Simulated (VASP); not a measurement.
# Si3N4 (I-42d) in VASP: relaxation of the atoms with PBE

Aim: the relaxation of the atoms of Si3N4 with PBE.

All numbers are computed with VASP 6.6.1; they aren't measurements. Logs are shortened: lines on timing, memory, paths and dates and some standing lists are left out, and cuts for length are marked.

## Step 1: The cell of the first run

Symmetry: I-42d, No. 122, tetragonal system. Conventional cell: a = 6.475 Å, b = 6.475 Å, c = 6.669 Å, α = 90.00°, β = 90.00°, γ = 90.00°. Within 2.3 Å of Si (site symmetry 2) lie 4 N at 1.75 to 1.79 Å. Within 2.4 Å of Si (site symmetry -4) lie 4 N at 1.77 Å. Within 2.3 Å of N (site symmetry 1) lie 3 Si at 1.75 to 1.79 Å.

## Step 2: Relaxation of the atoms, PBE (z stretched by +3 %)

The input, INCAR:

```
PREC     = Accurate       # precision mode
ENCUT    = 520            # plane-wave cutoff, eV
EDIFF    = 1E-7           # SCF threshold, eV
ISMEAR   = -1             # smearing method
SIGMA    = 0.02           # smearing width, eV
LREAL    = F              # projectors in reciprocal space
LASPH    = T              # aspherical terms in the spheres
NELM     = 60             # most SCF steps
ALGO     = Normal         # electronic algorithm
ISIF     = 2              # what is computed and relaxed
LWAVE    = F              # write WAVECAR
LCHARG   = F              # write CHGCAR
GGA      = PE             # functional
IBRION   = 2              # ionic algorithm
NSW      = 80             # ionic steps
EDIFFG   = -0.02          # ionic threshold
KPAR     = 2
```

The input, KPOINTS:

```
Automatic mesh
0
Gamma
  6 6 6
```

The input, POSCAR:

```
Si3N4
1.0
   -3.2373500000      3.2373500000      3.3344705000
    3.2373500000     -3.2373500000      3.3344705000
    3.2373500000      3.2373500000     -3.3344705000
Si N
6 8
Direct
    0.2500000000      0.1250000000      0.8750000000
    0.8750000000      0.2500000000      0.1250000000
    0.7500000000      0.3750000000      0.6250000000
    0.6250000000      0.7500000000      0.3750000000
    0.1250000000      0.8750000000      0.2500000000
    0.3750000000      0.6250000000      0.7500000000
    0.5628000000      0.5628000000      0.5628000000
    0.4372000000      0.5000000000      0.0000000000
    0.5000000000      0.0000000000      0.9372000000
    0.0000000000      0.4372000000      0.5000000000
    0.9372000000      0.5000000000      0.0000000000
    0.0628000000      0.0628000000      0.0628000000
    0.0000000000      0.9372000000      0.5000000000
    0.5000000000      0.0000000000      0.4372000000
```

Potentials or basis: VASP PAW PBE potentials, release 64 (Si, N).

On the command line:

```console
> cat potpaw_PBE.64/Si/POTCAR potpaw_PBE.64/N/POTCAR > POTCAR
> mpirun -np 2 vasp_std > vasp.out
```

OUTCAR:

```text
PREC = Accurate
   ENCUT = 520
   EDIFF = 1E-7
   ISMEAR = -1
   LREAL = F
   LASPH = T
   NELM = 60
   ISIF = 2
   GGA = PE
   IBRION = 2
   NSW = 80
   EDIFFG = -0.02

 ion  position               nearest neighbor table
   1  0.250  0.125  0.875-   9 1.75  13 1.75  12 1.79   8 1.79   6 3.03   5 3.03   4 3.05   4 3.05
                             2 3.05   2 3.05   5 3.09   6 3.09
   2  0.875  0.250  0.125-  10 1.75  12 1.75  11 1.79   9 1.79   6 3.03   5 3.03   3 3.05   1 3.05
                             3 3.05   1 3.05   5 3.09   6 3.09
   3  0.750  0.375  0.625-   7 1.75  11 1.75  10 1.79  14 1.79   5 3.03   6 3.03   4 3.05   2 3.05
                             2 3.05   4 3.05   6 3.09   5 3.09
   4  0.625  0.750  0.375-   8 1.75  14 1.75   7 1.79  13 1.79   5 3.03   6 3.03   1 3.05   1 3.05
                             3 3.05   3 3.05   6 3.09   5 3.09
   5  0.125  0.875  0.250-  11 1.77  12 1.77  13 1.77  14 1.77   4 3.03   3 3.03   1 3.03   2 3.03
                             1 3.09   2 3.09   3 3.09   4 3.09
   6  0.375  0.625  0.750-  10 1.77   8 1.77   9 1.77   7 1.77   1 3.03   2 3.03   3 3.03   4 3.03
                             4 3.09   1 3.09   3 3.09   2 3.09
   7  0.563  0.563  0.563-   3 1.75   6 1.77   4 1.79
   8  0.437  0.500  0.000-   4 1.75   6 1.77   1 1.79
   9  0.500  0.000  0.937-   1 1.75   6 1.77   2 1.79
  10  0.000  0.437  0.500-   2 1.75   6 1.77   3 1.79
  11  0.937  0.500  0.000-   3 1.75   5 1.77   2 1.79
  12  0.063  0.063  0.063-   2 1.75   5 1.77   1 1.79
  13  0.000  0.937  0.500-   1 1.75   5 1.77   4 1.79
  14  0.500  0.000  0.437-   4 1.75   5 1.77   3 1.79

  LATTYP: Found a body centered tetragonal cell.
 ALAT       =     6.4747000000
 C/A-ratio  =     1.0300000000

  Lattice vectors:

 A1 = (  -3.2373500000,   3.2373500000,   3.3344705000)
 A2 = (   3.2373500000,  -3.2373500000,   3.3344705000)
 A3 = (   3.2373500000,   3.2373500000,  -3.3344705000)

Analysis of symmetry for initial positions (statically):
=====================================================================
 Subroutine PRICEL returns:
 Original cell was already a primitive cell.

 Routine SETGRP: Setting up the symmetry group for a
 body centered tetragonal supercell.

 Subroutine GETGRP returns: Found  8 space group operations
 (whereof  1 operations were pure point group operations)
 out of a pool of 16 trial point group operations.

The static configuration has the point symmetry C_1 .
 The point group associated with its full space group is D_2d.

Analysis of symmetry for dynamics (positions and initial velocities):
=====================================================================
 Subroutine PRICEL returns:
 Original cell was already a primitive cell.

 Routine SETGRP: Setting up the symmetry group for a
 body centered tetragonal supercell.

 Subroutine GETGRP returns: Found  8 space group operations
 (whereof  1 operations were pure point group operations)
 out of a pool of 16 trial point group operations.

The dynamic configuration has the point symmetry C_1 .
 The point group associated with its full space group is D_2d.

 Subroutine INISYM returns: Found  8 space group operations
 (whereof  1 operations are pure point group operations),
 and found     1 'primitive' translations

----------------------------------------------------------------------------------------

                                     Primitive cell

  volume of cell :     139.7868

  direct lattice vectors                    reciprocal lattice vectors
    -3.237350000  3.237350000  3.334470500     0.000000000  0.154447310  0.149948845
     3.237350000 -3.237350000  3.334470500     0.154447310  0.000000000  0.149948845
     3.237350000  3.237350000 -3.334470500     0.154447310  0.154447310  0.000000000

  length of vectors
     5.663882375  5.663882375  5.663882375     0.215264088  0.215264088  0.218421481

  position of ions in fractional coordinates (direct lattice)
     0.250000000  0.125000000  0.875000000
     0.875000000  0.250000000  0.125000000
     0.750000000  0.375000000  0.625000000
     0.625000000  0.750000000  0.375000000
     0.125000000  0.875000000  0.250000000
     0.375000000  0.625000000  0.750000000
     0.562800000  0.562800000  0.562800000
     0.437200000  0.500000000  0.000000000
     0.500000000  0.000000000  0.937200000
     0.000000000  0.437200000  0.500000000
     0.937200000  0.500000000  0.000000000
[... 23 lines left out ...]
 KPOINTS: Automatic mesh

Automatic generation of k-mesh.
 Grid dimensions read from file:
 generate k-points for:    6    6    6

 Generating k-lattice:

  Cartesian coordinates                     Fractional coordinates (reciprocal lattice)
     0.000000000  0.025741218  0.024991474     0.166666667  0.000000000  0.000000000
     0.025741218  0.000000000  0.024991474     0.000000000  0.166666667  0.000000000
     0.025741218  0.025741218  0.000000000     0.000000000  0.000000000  0.166666667

  Length of vectors
     0.035877348  0.035877348  0.036403580

  Shift w.r.t. Gamma in fractional coordinates (k-lattice)
     0.000000000  0.000000000  0.000000000

 Subroutine IBZKPT returns following result:
 ===========================================

 Found     30 irreducible k-points:

 Following reciprocal coordinates:
            Coordinates               Weight
  0.000000  0.000000  0.000000      1.000000
  0.166667  0.000000  0.000000      8.000000
  0.333333  0.000000 -0.000000      8.000000
  0.500000 -0.000000  0.000000      4.000000
  0.166667  0.166667  0.000000      8.000000
  0.333333  0.166667  0.000000     16.000000
[... 16 lines left out ...]
 -0.333333 -0.333333  0.166667      8.000000
 -0.166667 -0.333333  0.166667      8.000000
 [... further k-points ...]
   k-points           NKPTS =     30   k-points in BZ     NKDIM =     30   number of bands    NBANDS=     40
   number of dos      NEDOS =    301   number of ions     NIONS =     14
   total plane-waves  NPLWV =  74088
   dimension x,y,z NGX =    42 NGY =   42 NGZ =   42
   dimension x,y,z NGXF=    84 NGYF=   84 NGZF=   84
   ions per type =               6   8
   NGX,Y,Z   is equivalent  to a cutoff of  12.33, 12.33, 12.33 a.u.
   NGXF,Y,Z  is equivalent  to a cutoff of  24.66, 24.66, 24.66 a.u.
 SYSTEM =  unknown system
   PREC   = accura    normal or accurate (medium, high low for compatibility)
   ISTART =      0    job   : 0-new  1-cont  2-samecut
   ICHARG =      2    charge: 1-file 2-atom 10-const
   ISPIN  =      1    spin polarized calculation?
   LNONCOLLINEAR =      F non collinear calculations
   LSORBIT =      F    spin-orbit coupling
   LASPH  =      T    aspherical Exc in radial PAW
   ENCUT  =  520.0 eV  38.22 Ry    6.18 a.u.  10.53 10.53 10.53*2*pi/ulx,y,z
   NELM   =     60;   NELMIN=  2; NELMDL= -5     # of ELM steps
   EDIFF  = 0.1E-06   stopping-criterion for ELM
   LREAL  =      F    real-space projection
   EDIFFG = -.2E-01   stopping-criterion for IOM
   NSW    =     80    number of steps for IOM
   IBRION =      2    ionic relax: 0-MD 1-quasi-New 2-CG
   NFREE  =      1    steps in history (QN), initial steepest desc. (CG)
   ISIF   =      2    stress and relaxation
   ISYM   =      2    0-nonsym 1-usesym 2-fastsym
   POTIM  = 0.5000    time-step for ionic-motion
   TEBEG  =    0.0;   TEEND  =   0.0 temperature during run
   PSTRESS=    0.0 pullay stress
   NELECT =      64.0000    total number of electrons
   NUPDOWN=      -1.0000    fix difference up-down
   EMIN   =  10.00;   EMAX   =-10.00  energy-range for DOS
   EFERMI =   0.00;   METHOD = LEGACY
   ISMEAR =    -1;   SIGMA  =   0.02  broadening in eV -4-tet -1-fermi 0-gaus
   EFERMI_NEDOS =   21; number of points for ismear=-14 and -15
   IALGO  =     38    algorithm
   IMIX   =      4    mixing-type and parameters
     AMIX     =   0.40;   BMIX     =  1.00
     AMIX_MAG =   1.60;   BMIX_MAG =  1.00
  volume/ion in A,a.u.               =       9.98        67.38
  Fermi-wavevector in a.u.,A,eV,Ry     =   1.261768  2.384395 21.661263  1.592058
  Thomas-Fermi vector in A             =   2.395210
   LORBIT       =      0    0 simple, 1 ext, 2 COOP (PROOUT), +10 PAW based schemes
   GGA     = PE    functional components
   LHFCALC =     F    Hartree Fock is set to
   AEXX    =    0.0000 exact exchange contribution
   IVDW    =     0    specifies the selected vdW correction
   LEPSILON=     F    determine dielectric tensor
   LRPA    =     F    only Hartree local field effects (RPA)
 conjugate gradient relaxation of ions
 non-spin polarized calculation
  energy-cutoff  :      520.00
  volume of cell :      139.79
 maximum number of plane-waves:      3782
   NGX = 21   NGY = 21   NGZ = 21

--------------------------------------- Ionic step        1  -------------------------------------------

 number of electron      63.9999995 magnetization

 Free energy of the ion-electron system (eV)
  ---------------------------------------------------
  ext. energy  EPLUGINS =         0.00000000
  ---------------------------------------------------
  free energy    TOTEN  =      -113.02481385 eV

  energy without entropy =     -113.02481385  energy(sigma->0) =     -113.02481385

------------------------ aborting loop because EDIFF is reached ----------------------------------------

  FORCE on cell =-STRESS in cart. coord.  units (eV):
  Direction    XX          YY          ZZ          XY          YZ          ZX
  --------------------------------------------------------------------------------------
  -------------------------------------------------------------------------------------
  Total       -2.6728809     -2.6728809     -9.7200949      0.0000000      0.0000000      0.0000000
  in kB      -30.6354325    -30.6354325   -111.4076228      0.0000000      0.0000000      0.0000000
  external PRESSURE =     -57.5594959 kB  Pullay stress =       0.0000000 kB
[... 323 lines left out ...]
--------------------------------------- Ionic step        8  -------------------------------------------

 number of electron      64.0000004 magnetization

 Free energy of the ion-electron system (eV)
  ---------------------------------------------------
  ext. energy  EPLUGINS =         0.00000000
  ---------------------------------------------------
  free energy    TOTEN  =      -113.04912382 eV

  energy without entropy =     -113.04912382  energy(sigma->0) =     -113.04912382

 E-fermi :   7.8493     XC(G=0): -11.2425

 val. band max:        7.3742897252   @ k =   0.3333   0.3333  -0.0000
 cond. band min:      11.3053331718   @ k =  -0.1667  -0.1667   0.1667
 fundamental gap:      3.9310434466
 Fermi energy:         7.8493130322

 k-point     1 :       0.0000    0.0000    0.0000
  band No.  band energies     occupation
      1     -10.5814      2.00000
      2      -7.8368      2.00000
      3      -7.8075      2.00000
      4      -7.8075      2.00000
      5      -7.3344      2.00000
      6      -7.2833      2.00000
[... 1021 lines left out ...]
     39      14.0921      0.00000
     40      14.4133      0.00000

 [... further k-points ...]

------------------------ aborting loop because EDIFF is reached ----------------------------------------

  FORCE on cell =-STRESS in cart. coord.  units (eV):
  Direction    XX          YY          ZZ          XY          YZ          ZX
  --------------------------------------------------------------------------------------
  -------------------------------------------------------------------------------------
  Total       -3.4200897     -3.4200897     -8.2047945      0.0000000      0.0000000      0.0000000
  in kB      -39.1996241    -39.1996241    -94.0398894      0.0000000      0.0000000      0.0000000
  external PRESSURE =     -57.4797125 kB  Pullay stress =       0.0000000 kB
[... 29 lines left out ...]
  FREE ENERGIE OF THE ION-ELECTRON SYSTEM (eV)
  ---------------------------------------------------
  free  energy   TOTEN  =      -113.0491238220 eV

  energy  without entropy=     -113.0491238220  energy(sigma->0) =     -113.04912382

 reached required accuracy - stopping structural energy minimisation
```

Run time: 6.5 min. Hardware: 2 MPI ranks of Intel Xeon Platinum 8488C (Sapphire Rapids), shared host; peak memory 0.32 GiB.

Results:

```yaml
Free_energy: -113.0491 eV
Energy_gained_by_relaxing: 1.7 meV/atom
Ionic_steps: 8
Pressure_after_relaxing: -5.7 GPa
Band_gap_on_the_k_mesh: 3.93 eV (least direct gap 4.12 eV)
```

Stress tensor (GPa, compression positive):
```
-3.92  0.00  0.00
 0.00 -3.92  0.00
 0.00  0.00 -9.40
```

The path:
```
step  energy change (eV)  largest force (eV/Å)  pressure (GPa)
   1              0.0000                0.4317           -5.76
   2             -0.0031                0.4109           -5.87
   3             -0.0232                0.0405           -5.89
   4             -0.0237                0.0302           -5.86
   5             -0.0242                0.0270           -5.79
   6             -0.0242                0.0318           -5.76
   7             -0.0241                0.0390           -5.73
   8             -0.0243                0.0009           -5.75
```

Final structure:
```cif
data_structure
_symmetry_space_group_name_H-M 'P 1'
_symmetry_Int_Tables_number 1
_cell_length_a 5.6639
_cell_length_b 5.6639
_cell_length_c 5.6639
_cell_angle_alpha 110.279
_cell_angle_beta 110.279
_cell_angle_gamma 107.867
_cell_volume 139.79
loop_
_atom_site_label
_atom_site_type_symbol
_atom_site_fract_x
_atom_site_fract_y
_atom_site_fract_z
_atom_site_occupancy
Si1 Si 0.25000 0.12666 0.87666 1
Si2 Si 0.87334 0.25000 0.12334 1
Si3 Si 0.75000 0.37334 0.62334 1
Si4 Si 0.62666 0.75000 0.37666 1
Si5 Si 0.12500 0.87500 0.25000 1
Si6 Si 0.37500 0.62500 0.75000 1
N1 N 0.56408 0.56527 0.56335 1
N2 N 0.43473 0.49808 0.99881 1
N3 N 0.50192 0.00073 0.93665 1
N4 N 0.99927 0.43592 0.50119 1
N5 N 0.93592 0.49927 0.00119 1
N6 N 0.06527 0.06408 0.06335 1
N7 N 0.99808 0.93473 0.49881 1
N8 N 0.50073 0.00192 0.43665 1
```

Caveat: the cell differs from its parent crystal (z stretched by +3 %). A k mesh can miss the band edges.
